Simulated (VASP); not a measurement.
# PC (Cmcm) in VASP: single point with PBE

Aim: the single point of PC with PBE.

Everything below comes from runs of VASP 6.6.1. Logs are shortened: lines on timing, memory, paths and dates and some standing lists are left out, and cuts for length are marked.

### Step 1. The cell of the first run

The structure is orthorhombic, space group Cmcm (No. 63). Conventional cell: a = 2.840 Å, b = 10.099 Å, c = 2.833 Å, α = 90.00°, β = 90.00°, γ = 90.00°. P (site symmetry m2m) has 5 C at 1.92 to 2.01 Å within 2.5 Å. C (site symmetry m2m) has 5 P at 1.92 to 2.01 Å within 2.5 Å.

### Step 2. Single point, PBE

INCAR reads:

```
ALGO = Normal ; EDIFF = 1E-6
ENCUT = 600 ; GGA = PE
GGA_COMPAT = F ; ISIF = 2
ISMEAR = 0 ; LASPH = T
LCHARG = T ; LELF = T
LREAL = F ; LVHAR = T
LWAVE = F ; NBANDS = 17
NELM = 120 ; PREC = Accurate
SIGMA = 0.2
```

KPOINTS reads:

```
k-points
0
Gamma
  5 5 5
```

POSCAR reads:

```
PC
1.0
    1.4197991336     -5.0496292981      0.0000000000
    1.4197991336      5.0496292981      0.0000000000
    0.0000000000      0.0000000000      2.8334819551
P C
2 2
Direct
    0.6481022196      0.3518977804      0.2500000000
    0.3518977804      0.6481022196      0.7500000000
    0.8377919919      0.1622080081      0.2500000000
    0.1622080081      0.8377919919      0.7500000000
```

Potentials or basis: VASP PAW PBE potentials, release 64 (P, C).

Launch:

```sh
cat potpaw_PBE.64/P/POTCAR potpaw_PBE.64/C/POTCAR > POTCAR
mpirun -np 1 vasp_std > vasp.out
```

OUTCAR:

```text
EDIFF = 1E-6
   ENCUT = 600
   GGA = PE
   ISIF = 2
   ISMEAR = 0
   LASPH = T
   LREAL = F
   NELM = 120
   PREC = Accurate

 ion  position               nearest neighbor table
   1  0.648  0.352  0.250-   3 1.92   4 2.01   4 2.01   4 2.01   4 2.01   2 2.87   2 2.87   2 2.87
                             2 2.87
   2  0.352  0.648  0.750-   4 1.92   3 2.01   3 2.01   3 2.01   3 2.01   1 2.87   1 2.87   1 2.87
                             1 2.87
   3  0.838  0.162  0.250-   1 1.92   2 2.01   2 2.01   2 2.01   2 2.01
   4  0.162  0.838  0.750-   2 1.92   1 2.01   1 2.01   1 2.01   1 2.01

  LATTYP: Found a base centered orthorhombic cell.
 ALAT       =     2.8395982672
 B/A-ratio  =     3.5565800673
 C/A-ratio  =     0.9978460643

  Lattice vectors:

 A1 = (   1.4197991336,  -5.0496292981,   0.0000000000)
 A2 = (   1.4197991336,   5.0496292981,   0.0000000000)
 A3 = (   0.0000000000,   0.0000000000,   2.8334819551)

Analysis of symmetry for initial positions (statically):
=====================================================================
 Subroutine PRICEL returns:
 Original cell was already a primitive cell.

 Routine SETGRP: Setting up the symmetry group for a
 base centered orthorhombic supercell.

 Subroutine GETGRP returns: Found  8 space group operations
 (whereof  4 operations were pure point group operations)
 out of a pool of  8 trial point group operations.

The static configuration has the point symmetry C_2h.
 The point group associated with its full space group is D_2h.

Analysis of symmetry for dynamics (positions and initial velocities):
=====================================================================
 Subroutine PRICEL returns:
 Original cell was already a primitive cell.

 Routine SETGRP: Setting up the symmetry group for a
 base centered orthorhombic supercell.

 Subroutine GETGRP returns: Found  8 space group operations
 (whereof  4 operations were pure point group operations)
 out of a pool of  8 trial point group operations.

The dynamic configuration has the point symmetry C_2h.
 The point group associated with its full space group is D_2h.

 Subroutine INISYM returns: Found  8 space group operations
 (whereof  4 operations are pure point group operations),
 and found     1 'primitive' translations

----------------------------------------------------------------------------------------

                                     Primitive cell

  volume of cell :      40.6291

  direct lattice vectors                    reciprocal lattice vectors
     1.419799134 -5.049629298  0.000000000     0.352162491 -0.099017169  0.000000000
     1.419799134  5.049629298  0.000000000     0.352162491  0.099017169  0.000000000
     0.000000000  0.000000000  2.833481955     0.000000000  0.000000000  0.352922664

  length of vectors
     5.245434742  5.245434742  2.833481955     0.365818015  0.365818015  0.352922664

  position of ions in fractional coordinates (direct lattice)
     0.648102220  0.351897780  0.250000000
     0.351897780  0.648102220  0.750000000
     0.837791992  0.162208008  0.250000000
     0.162208008  0.837791992  0.750000000

  ion indices of the primitive-cell ions
   primitive index   ion index
                 1           1
                 2           2
                 3           3
                 4           4

----------------------------------------------------------------------------------------

 KPOINTS: k-points

Automatic generation of k-mesh.
 Grid dimensions read from file:
 generate k-points for:    5    5    5

 Generating k-lattice:

  Cartesian coordinates                     Fractional coordinates (reciprocal lattice)
     0.070432498 -0.019803434  0.000000000     0.200000000 -0.000000000  0.000000000
     0.070432498  0.019803434  0.000000000    -0.000000000  0.200000000  0.000000000
     0.000000000  0.000000000  0.070584533     0.000000000  0.000000000  0.200000000

  Length of vectors
     0.073163603  0.073163603  0.070584533

  Shift w.r.t. Gamma in fractional coordinates (k-lattice)
     0.000000000  0.000000000  0.000000000

 Subroutine IBZKPT returns following result:
 ===========================================

 Found     27 irreducible k-points:

 Following reciprocal coordinates:
            Coordinates               Weight
  0.000000  0.000000  0.000000      1.000000
  0.200000  0.000000  0.000000      4.000000
  0.400000  0.000000  0.000000      4.000000
  0.200000  0.200000  0.000000      2.000000
  0.400000  0.200000  0.000000      4.000000
 -0.400000  0.200000  0.000000      4.000000
[... 16 lines left out ...]
  0.400000  0.200000  0.400000      8.000000
 -0.400000  0.200000  0.400000      8.000000
 [... further k-points ...]
   k-points           NKPTS =     27   k-points in BZ     NKDIM =     27   number of bands    NBANDS=     17
   number of dos      NEDOS =    301   number of ions     NIONS =      4
   total plane-waves  NPLWV =  42336
   dimension x,y,z NGX =    42 NGY =   42 NGZ =   24
   dimension x,y,z NGXF=    84 NGYF=   84 NGZF=   48
   ions per type =               2   2
   NGX,Y,Z   is equivalent  to a cutoff of  13.31, 13.31, 14.08 a.u.
   NGXF,Y,Z  is equivalent  to a cutoff of  26.62, 26.62, 28.16 a.u.
 SYSTEM =  unknown system
   PREC   = accura    normal or accurate (medium, high low for compatibility)
   ISTART =      0    job   : 0-new  1-cont  2-samecut
   ICHARG =      2    charge: 1-file 2-atom 10-const
   ISPIN  =      1    spin polarized calculation?
   LNONCOLLINEAR =      F non collinear calculations
   LSORBIT =      F    spin-orbit coupling
   LASPH  =      T    aspherical Exc in radial PAW
   ENCUT  =  600.0 eV  44.10 Ry    6.64 a.u.  10.48 10.48  5.66*2*pi/ulx,y,z
   NELM   =    120;   NELMIN=  2; NELMDL= -5     # of ELM steps
   EDIFF  = 0.1E-05   stopping-criterion for ELM
   LREAL  =      F    real-space projection
   EDIFFG = 0.1E-04   stopping-criterion for IOM
   NSW    =      0    number of steps for IOM
   IBRION =     -1    ionic relax: 0-MD 1-quasi-New 2-CG
   NFREE  =      0    steps in history (QN), initial steepest desc. (CG)
   ISIF   =      2    stress and relaxation
   ISYM   =      2    0-nonsym 1-usesym 2-fastsym
   POTIM  = 0.5000    time-step for ionic-motion
   TEBEG  =    0.0;   TEEND  =   0.0 temperature during run
   PSTRESS=    0.0 pullay stress
   NELECT =      18.0000    total number of electrons
   NUPDOWN=      -1.0000    fix difference up-down
   EMIN   =  10.00;   EMAX   =-10.00  energy-range for DOS
   EFERMI =   0.00;   METHOD = LEGACY
   ISMEAR =     0;   SIGMA  =   0.20  broadening in eV -4-tet -1-fermi 0-gaus
   EFERMI_NEDOS =   21; number of points for ismear=-14 and -15
   IALGO  =     38    algorithm
   IMIX   =      4    mixing-type and parameters
     AMIX     =   0.40;   BMIX     =  1.00
     AMIX_MAG =   1.60;   BMIX_MAG =  1.00
  volume/ion in A,a.u.               =      10.16        68.54
  Fermi-wavevector in a.u.,A,eV,Ry     =   1.248016  2.358408 21.191662  1.557543
  Thomas-Fermi vector in A             =   2.382122
   LORBIT       =      0    0 simple, 1 ext, 2 COOP (PROOUT), +10 PAW based schemes
   GGA     = PE    functional components
   LHFCALC =     F    Hartree Fock is set to
   AEXX    =    0.0000 exact exchange contribution
   IVDW    =     0    specifies the selected vdW correction
   LEPSILON=     F    determine dielectric tensor
   LRPA    =     F    only Hartree local field effects (RPA)
 non-spin polarized calculation
 Gauss-broadening in eV      SIGMA  =   0.20
  energy-cutoff  :      600.00
  volume of cell :       40.63
 maximum number of plane-waves:      1370
 NGX is ok and might be reduce to    42
   NGX = 21   NGY = 21   NGZ = 11

 number of electron      17.9999999 magnetization

 Free energy of the ion-electron system (eV)
  ---------------------------------------------------
  ext. energy  EPLUGINS =         0.00000000
  ---------------------------------------------------
  free energy    TOTEN  =       -24.68270222 eV

  energy without entropy =      -24.64303979  energy(sigma->0) =      -24.66287101

 E-fermi :   9.2939     XC(G=0): -11.7336

 val. band max:        9.2915536638   @ k =  -0.4000   0.2000   0.0000
 cond. band min:       9.2993171755   @ k =  -0.4000   0.2000   0.4000
 fundamental gap:      0.0077635117
 Fermi energy:         9.2938841795

 k-point     1 :       0.0000    0.0000    0.0000
  band No.  band energies     occupation
      1      -9.8657      2.00000
      2      -5.0855      2.00000
      3       0.4289      2.00000
      4       4.4381      2.00000
      5       4.4942      2.00000
      6       4.7973      2.00000
[... 9 lines left out ...]
     16      18.9890      0.00000
     17      19.0378      0.00000

 k-point     2 :       0.2000    0.0000    0.0000
  band No.  band energies     occupation
      1      -9.1950      2.00000
      2      -4.5344      2.00000
      3       0.2339      2.00000
      4       1.2456      2.00000
      5       3.9878      2.00000
      6       5.0554      2.00000
[... 9 lines left out ...]
     16      18.5629      0.00000
     17      18.9431      0.00000

 k-point     3 :       0.4000    0.0000    0.0000
  band No.  band energies     occupation
      1      -7.2085      2.00000
      2      -4.0058      2.00000
      3      -2.8182      2.00000
      4       0.0461      2.00000
      5       3.5680      2.00000
      6       6.6186      2.00000
[... 9 lines left out ...]
     16      17.7554      0.00000
     17      20.7548      0.00000

 k-point     4 :       0.2000    0.2000    0.0000
  band No.  band energies     occupation
      1      -7.2628      2.00000
      2      -3.9537      2.00000
      3      -2.5354      2.00000
      4      -0.1790      2.00000
      5       2.9732      2.00000
      6       6.7745      2.00000
[... 9 lines left out ...]
     16      17.9831      0.00000
     17      19.6861      0.00000

 k-point     5 :       0.4000    0.2000    0.0000
  band No.  band energies     occupation
      1      -7.1133      2.00000
      2      -4.0844      2.00000
      3      -3.2204      2.00000
      4       0.4266      2.00000
      5       4.7193      2.00000
      6       5.8827      2.00000
[... 9 lines left out ...]
     16      18.4577      0.00000
     17      20.9327      0.00000

 k-point     6 :      -0.4000    0.2000    0.0000
  band No.  band energies     occupation
      1      -9.0998      2.00000
      2      -4.9727      2.00000
      3       0.1436      2.00000
      4       2.3962      2.00000
      5       4.2557      2.00000
      6       5.1140      2.00000
[... 9 lines left out ...]
     16      18.8669      0.00000
     17      19.3413      0.00000

 k-point     7 :      -0.2000    0.2000    0.0000
  band No.  band energies     occupation
      1      -9.8083      2.00000
      2      -5.3786      2.00000
      3       1.0916      2.00000
      4       4.4544      2.00000
      5       4.4745      2.00000
      6       4.7494      2.00000
[... 9 lines left out ...]
     16      18.6830      0.00000
     17      19.8026      0.00000

 k-point     8 :       0.4000    0.4000    0.0000
  band No.  band energies     occupation
      1      -9.0356      2.00000
      2      -5.2175      2.00000
      3       0.0998      2.00000
      4       3.3096      2.00000
      5       4.4444      2.00000
      6       5.1525      2.00000
[... 9 lines left out ...]
     16      18.8782      0.00000
     17      19.4328      0.00000
[... 203 lines left out ...]
      1      -7.2506      2.00000
      2      -4.0749      2.00000
      3      -2.5333      2.00000
      4       0.5069      2.00000
      5       2.9745      2.00000
      6       5.7673      2.00000
[... 9 lines left out ...]
     16      18.6321      0.00000
     17      20.3114      0.00000

 k-point    20 :       0.2000    0.0000    0.4000
  band No.  band energies     occupation
      1      -6.5958      2.00000
      2      -3.4739      2.00000
      3      -1.9722      2.00000
      4       1.0382      2.00000
      5       2.9546      2.00000
      6       3.5861      2.00000
[... 9 lines left out ...]
     16      19.5892      0.00000
     17      20.8317      0.00000

 k-point    21 :       0.4000    0.0000    0.4000
  band No.  band energies     occupation
      1      -4.6842      2.00000
      2      -2.3330      2.00000
      3      -0.4765      2.00000
      4      -0.2262      2.00000
      5       1.5360      2.00000
      6       2.7083      2.00000
[... 9 lines left out ...]
     16      19.3919      0.00000
     17      21.5671      0.00000

 k-point    22 :       0.2000    0.2000    0.4000
  band No.  band energies     occupation
      1      -4.7325      2.00000
      2      -2.3326      2.00000
      3      -0.4707      2.00000
      4       0.0380      2.00000
      5       1.5109      2.00000
      6       2.5739      2.00000
[... 9 lines left out ...]
     16      19.8217      0.00000
     17      22.1043      0.00000

 k-point    23 :       0.4000    0.2000    0.4000
  band No.  band energies     occupation
      1      -4.6002      2.00000
      2      -2.3358      2.00000
      3      -0.6087      2.00000
      4      -0.4574      2.00000
      5       1.5251      2.00000
      6       2.5883      2.00000
[... 9 lines left out ...]
     16      19.8665      0.00000
     17      22.3170      0.00000

 k-point    24 :      -0.4000    0.2000    0.4000
  band No.  band energies     occupation
      1      -6.5075      2.00000
      2      -3.4029      2.00000
      3      -2.3725      2.00000
      4       0.6911      2.00000
      5       2.9027      2.00000
      6       4.4369      2.00000
[... 9 lines left out ...]
     16      18.9594      0.00000
     17      20.8391      0.00000

 [... further k-points ...]
[... 5 lines left out ...]
  --------------------------------------------------------------------------------------
  -------------------------------------------------------------------------------------
  Total       -0.0558325     -0.1333982     -0.2134040      0.0000000     -0.0000000      0.0000000
  in kB       -2.2017139     -5.2604605     -8.4154285      0.0000000     -0.0000000      0.0000000
  external PRESSURE =      -5.2925343 kB  Pullay stress =       0.0000000 kB

 VOLUME and BASIS-vectors are now :
 -----------------------------------------------------------------------------
  energy-cutoff  :      600.00
  volume of cell :       40.63
      direct lattice vectors                 reciprocal lattice vectors
     1.419799134 -5.049629298  0.000000000     0.352162491 -0.099017169  0.000000000
     1.419799134  5.049629298  0.000000000     0.352162491  0.099017169  0.000000000
     0.000000000  0.000000000  2.833481955     0.000000000  0.000000000  0.352922664

 POSITION                                       TOTAL-FORCE (eV/Angst)
 -----------------------------------------------------------------------------------
      1.41980     -1.49572      0.70837         0.000000     -0.023367      0.000000
      1.41980      1.49572      2.12511         0.000000      0.023367      0.000000
      1.41980     -3.41145      0.70837         0.000000     -0.010079      0.000000
      1.41980      3.41145      2.12511         0.000000      0.010079     -0.000000
 -----------------------------------------------------------------------------------
    total drift:                                0.000000      0.000000      0.000000

  FREE ENERGIE OF THE ION-ELECTRON SYSTEM (eV)
  ---------------------------------------------------
  free  energy   TOTEN  =       -24.6827022233 eV

  energy  without entropy=      -24.6430397905  energy(sigma->0) =      -24.66287101
```

Wall time 42 s (1 thread of AMD EPYC 7R43 (Zen 3), shared host); peak memory 0.15 GiB.

Results:

- Free energy: -24.6827 eV
- Pressure: -0.5 GPa
- Largest force: 0.023 eV/Å
- Band gap on the k mesh: zero (band 9 reaches 11.09 eV, above the bottom of band 10 at 7.45 eV)

Forces in eV/Å, atoms in the order of the input:
```
P    0.000 -0.023  0.000
P    0.000  0.023  0.000
C    0.000 -0.010  0.000
C    0.000  0.010  0.000
```

Levels at points of the mesh, in eV from the Fermi level:
```
           k point  band 6  band 7  band 8  band 9  band 10  band 11  band 12  band 13
(0.00, 0.00, 0.00)   -4.50   -2.06   -1.76    0.97     3.15     3.43     3.84     6.77
```

Caveat: the k points lie up to 0.46 Å⁻¹ apart.
